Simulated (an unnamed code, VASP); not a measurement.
EuSb: VASP beside the unnamed code

INCAR

```
ALGO = Normal
EDIFF = 1E-8
ENCUT = 520
GGA = PE
ISIF = 2
ISMEAR = -1
ISPIN = 2
LASPH = True
LCHARG = False
LEFG = True
LMAXMIX = 6
LORBIT = 11
LREAL = False
LWAVE = False
MAGMOM = 7 0
NBANDS = 22
NELM = 150
PREC = Accurate
SIGMA = 0.03
```

The input KPOINTS:

```
k-points
0
Gamma
  9 9 9
```

POSCAR

```
EuSb
1.0
    0.0000000000      3.6066835148      3.6066835148
    3.6066835148      0.0000000000      3.6066835148
    3.6066835148      3.6066835148      0.0000000000
Eu Sb
1 1
Direct
    0.0000000000      0.0000000000      0.0000000000
    0.2500000000      0.2500000000      0.2500000000
```

Input for the unnamed code:

```yaml
crystal:
  lattice:
    - [0.0, 3.6066835148, 3.6066835148]
    - [3.6066835148, 0.0, 3.6066835148]
    - [3.6066835148, 3.6066835148, 0.0]
  atoms:
    - { symbol: Eu, position: [0.0, 0.0, 0.0], spin: 7.0 }
    - { symbol: Sb, position: [0.25, 0.25, 0.25] }
magnetization:
  spin_polarized: true
kpoints:
  mp_grid: { grid: [9, 9, 9] }
scf:
  occupations: { method: fermi_dirac, width: 0.03 }
hamiltonian:
  xc: pbe
  pseudopotentials: { kind: paw }
output:
  forces: true
  stress: true
  eigenvalues: true
  efg: { contact_densities: true }
```

Change from the starting cell: volume scaled by 0.98, PAW files.

Alike in both runs: task electric field gradients; functional PBE; k mesh 9 × 9 × 9; occupations fermi-dirac, width 0.03 eV; collinear spin.

|  | VASP | unnamed code |
| --- | --- | --- |
| version | VASP 6.6.1 | unnamed code |
| potentials or method | VASP PAW PBE potentials, release 64 (Eu, Sb) | PAW with the unnamed code's default frozen-core files, scalar-relativistic |
| plane-wave cutoff (eV) | 520 | 420 |
| valence electrons in the cell | 22 | 32 |

```tsv
	VASP	unnamed code	unnamed code less VASP
pressure (GPa)	0.4	0.5	+0.08
net moment per atom (μB)	3.00	3.00	0.000
size of the moment on the site where the two differ most (μB)	6.39	6.56	+0.175
```

Site moments also hang on the region over which each program counts them. With one functional, cell and mesh, what is left measures potentials, basis and numerics. VASP's potentials hold 22 valence electrons a cell and the unnamed code's 32, so a difference there can come from the potentials and not from the codes.

Neither program's run includes spin-orbit coupling.
